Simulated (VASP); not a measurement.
# Sc in VASP: single point with PBEsol+D3(BJ)

Aim: the single point of Sc with PBEsol+D3(BJ).

Program: VASP 6.6.1. These are calculated values, not measurements. Logs are shortened: lines on timing, memory, paths and dates and some standing lists are left out, and cuts for length are marked.

## Step 1: The cell of the first run

The cell holds a slab with vacuum, 4 atoms: a = 3.117 Å, b = 3.117 Å, c = 27.532 Å, α = 90.00°, β = 90.00°, γ = 120.00°.

## Step 2: Single point, PBEsol+D3(BJ)

File INCAR:

```
SYSTEM = Sc
PREC = Accurate
ENCUT = 400
EDIFF = 1E-6
ISMEAR = 1
SIGMA = 0.1
LREAL = .FALSE.
LASPH = .TRUE.
NELM = 120
ALGO = Normal
ISIF = 2
LWAVE = .FALSE.
LCHARG = .FALSE.
LDIPOL = .TRUE.
IDIPOL = 3
DIPOL = 0.5 0.5 0.393
GGA = PS
IVDW = 12
NBANDS = 30
GGA_COMPAT = .FALSE.
NELMDL = -8
```

File KPOINTS:

```
regular mesh
0
G
  12 12 1
  0 0 0
```

File POSCAR:

```
Sc
1.0
    3.1168847833      0.0000000000      0.0000000000
   -1.5584423917      2.6993014030      0.0000000000
    0.0000000000      0.0000000000     27.5315292639
Sc
4
Direct
    0.6666666667      0.3333333333      0.2542539476
    0.3333333333      0.6666666667      0.3467396370
    0.6666666667      0.3333333333      0.4399036615
    0.3333333333      0.6666666667      0.5324367694
```

Potentials or basis: VASP PAW PBE potentials, release 64 (Sc_sv).

Run with:

```
cat potpaw_PBE.64/Sc_sv/POTCAR > POTCAR
mpirun -np 1 vasp_std > vasp.out
```

OUTCAR:

```text
SYSTEM = Sc
   PREC = Accurate
   ENCUT = 400
   EDIFF = 1E-6
   ISMEAR = 1
   LREAL = .FALSE.
   LASPH = .TRUE.
   NELM = 120
   ISIF = 2
   GGA = PS
   IVDW = 12
   NELMDL = -8
 IVDW          = 12

 ion  position               nearest neighbor table
   1  0.667  0.333  0.254-   2 3.12   2 3.12   2 3.12
   2  0.333  0.667  0.347-   1 3.12   1 3.12   1 3.12   3 3.13   3 3.13   3 3.13
   3  0.667  0.333  0.440-   4 3.12   4 3.12   4 3.12   2 3.13   2 3.13   2 3.13
   4  0.333  0.667  0.532-   3 3.12   3 3.12   3 3.12

  LATTYP: Found a hexagonal cell.
 ALAT       =     3.1168847833
 C/A-ratio  =     8.8330275830

  Lattice vectors:

 A1 = (   3.1168847833,   0.0000000000,   0.0000000000)
 A2 = (  -1.5584423917,   2.6993014030,   0.0000000000)
 A3 = (   0.0000000000,   0.0000000000,  27.5315292639)

Analysis of symmetry for initial positions (statically):
=====================================================================
 Subroutine PRICEL returns:
 Original cell was already a primitive cell.

 Routine SETGRP: Setting up the symmetry group for a
 hexagonal supercell.

 Subroutine GETGRP returns: Found  6 space group operations
 (whereof  6 operations were pure point group operations)
 out of a pool of 24 trial point group operations.

The static configuration has the point symmetry C_3v.

Analysis of symmetry for dynamics (positions and initial velocities):
=====================================================================
 Subroutine PRICEL returns:
 Original cell was already a primitive cell.

 Routine SETGRP: Setting up the symmetry group for a
 hexagonal supercell.

 Subroutine GETGRP returns: Found  6 space group operations
 (whereof  6 operations were pure point group operations)
 out of a pool of 24 trial point group operations.

The dynamic configuration has the point symmetry C_3v.

 Subroutine INISYM returns: Found  6 space group operations
 (whereof  6 operations are pure point group operations),
 and found     1 'primitive' translations

----------------------------------------------------------------------------------------

                                     Primitive cell

  volume of cell :     231.6341

  direct lattice vectors                    reciprocal lattice vectors
     3.116884783  0.000000000  0.000000000     0.320833162  0.185233112  0.000000000
    -1.558442392  2.699301403  0.000000000     0.000000000  0.370466225  0.000000000
     0.000000000  0.000000000 27.531529264     0.000000000  0.000000000  0.036321993
[... 88 lines left out ...]
   ISIF   =      2    stress and relaxation
   ISYM   =      2    0-nonsym 1-usesym 2-fastsym
   POTIM  = 0.5000    time-step for ionic-motion
   TEBEG  =    0.0;   TEEND  =   0.0 temperature during run
   PSTRESS=    0.0 pullay stress
   NELECT =      44.0000    total number of electrons
   NUPDOWN=      -1.0000    fix difference up-down
   EMIN   =  10.00;   EMAX   =-10.00  energy-range for DOS
   EFERMI =   0.00;   METHOD = LEGACY
   ISMEAR =     1;   SIGMA  =   0.10  broadening in eV -4-tet -1-fermi 0-gaus
   EFERMI_NEDOS =   21; number of points for ismear=-14 and -15
   IALGO  =     38    algorithm
   IMIX   =      4    mixing-type and parameters
     AMIX     =   0.40;   BMIX     =  1.00
     AMIX_MAG =   1.60;   BMIX_MAG =  1.00
  volume/ion in A,a.u.               =      57.91       390.79
  Fermi-wavevector in a.u.,A,eV,Ry     =   0.941076  1.778377 12.049658  0.885625
  Thomas-Fermi vector in A             =   2.068552
   LORBIT       =      0    0 simple, 1 ext, 2 COOP (PROOUT), +10 PAW based schemes
   GGA     = PS    functional components
   LHFCALC =     F    Hartree Fock is set to
   AEXX    =    0.0000 exact exchange contribution
   IVDW    =    12    specifies the selected vdW correction
   LEPSILON=     F    determine dielectric tensor
   LRPA    =     F    only Hartree local field effects (RPA)
 non-spin polarized calculation
 Methfessel and Paxton  Order N= 1 SIGMA  =   0.10
  energy-cutoff  :      400.00
  volume of cell :      231.63
 maximum number of plane-waves:      4239
   NGX = 11   NGY = 11   NGZ = 89

 dipolmoment           0.000000      0.000000     -0.000092 electrons x Angstroem

 number of electron      43.9999986 magnetization

 dipolmoment           0.000000      0.000000      0.000036 electrons x Angstroem

 Free energy of the ion-electron system (eV)
  ---------------------------------------------------
  ext. energy  EPLUGINS =         0.00000000
  ---------------------------------------------------
  free energy    TOTEN  =       -24.70012763 eV

  energy without entropy =      -24.69410192  energy(sigma->0) =      -24.69811906

 E-fermi :  -0.5651     XC(G=0):  -4.6816

 val. band max:       -0.5807979945   @ k =   0.1667   0.0833   0.0000
 cond. band min:      -0.5629753758   @ k =   0.3333   0.0833   0.0000
 fundamental gap:      0.0178226187
 Fermi energy:        -0.5651258527

 k-point     1 :       0.0000    0.0000    0.0000
  band No.  band energies     occupation
      1     -49.8274      2.00000
      2     -49.8262      2.00000
      3     -49.3177      2.00000
      4     -49.2662      2.00000
      5     -28.6688      2.00000
      6     -28.6492      2.00000
[... 616 lines left out ...]
     29       0.3353     -0.00000
     30       1.7248      0.00000

------------------------ aborting loop because EDIFF is reached ----------------------------------------

 vacuum level on the upper side and lower side of the slab       (xc-potential included)        -0.317        -0.317

 Edisp (eV)   -1.32728

 E8    (eV) :    -0.9633

  FORCE on cell =-STRESS in cart. coord.  units (eV):
  Direction    XX          YY          ZZ          XY          YZ          ZX
  --------------------------------------------------------------------------------------
  -------------------------------------------------------------------------------------
  Total       1.54217     1.54217     0.00042    -0.00000     0.00000     0.00000
  in kB      10.66693    10.66693     0.00293    -0.00000     0.00000     0.00000
  external pressure =        7.11 kB  Pullay stress =        0.00 kB

 VOLUME and BASIS-vectors are now :
 -----------------------------------------------------------------------------
  energy-cutoff  :      400.00
  volume of cell :      231.63
      direct lattice vectors                 reciprocal lattice vectors
     3.116884783  0.000000000  0.000000000     0.320833162  0.185233112  0.000000000
    -1.558442392  2.699301403  0.000000000     0.000000000  0.370466225  0.000000000
     0.000000000  0.000000000 27.531529264     0.000000000  0.000000000  0.036321993

 POSITION                                       TOTAL-FORCE (eV/Angst)
 -----------------------------------------------------------------------------------
      1.55844      0.89977      7.00000         0.000000     -0.000000      0.005392
     -0.00000      1.79953      9.54627        -0.000000      0.000000     -0.050469
      1.55844      0.89977     12.11122        -0.000000     -0.000000      0.053071
     -0.00000      1.79953     14.65880        -0.000000      0.000000     -0.007994
 -----------------------------------------------------------------------------------
    total drift:                               -0.000000      0.000000      0.000904

  FREE ENERGIE OF THE ION-ELECTRON SYSTEM (eV)
  ---------------------------------------------------
  free  energy   TOTEN  =       -26.0274041770 eV

  energy  without entropy=      -26.0213784676  energy(sigma->0) =      -26.02539561

 vacuum level on the upper side and lower side of the slab         2.876         2.876
```

It took 5.4 min on 1 thread of Intel Xeon (Emerald Rapids), shared host; peak memory 0.29 GiB.

Results:

- Free energy: -26.0274 eV
- Largest force: 0.053 eV/Å
- Band gap on the k mesh: zero (bands 22 and 23 overlap by 0.16 eV)
- Dispersion energy per atom: -0.332 eV

Forces in eV/Å, atoms in the order of the input:
```
Sc   0.000  0.000  0.005
Sc   0.000  0.000 -0.050
Sc   0.000  0.000  0.053
Sc   0.000  0.000 -0.008
```

Caveat: the PAW data sets were made with another functional, which shifts forces and pressure a little.
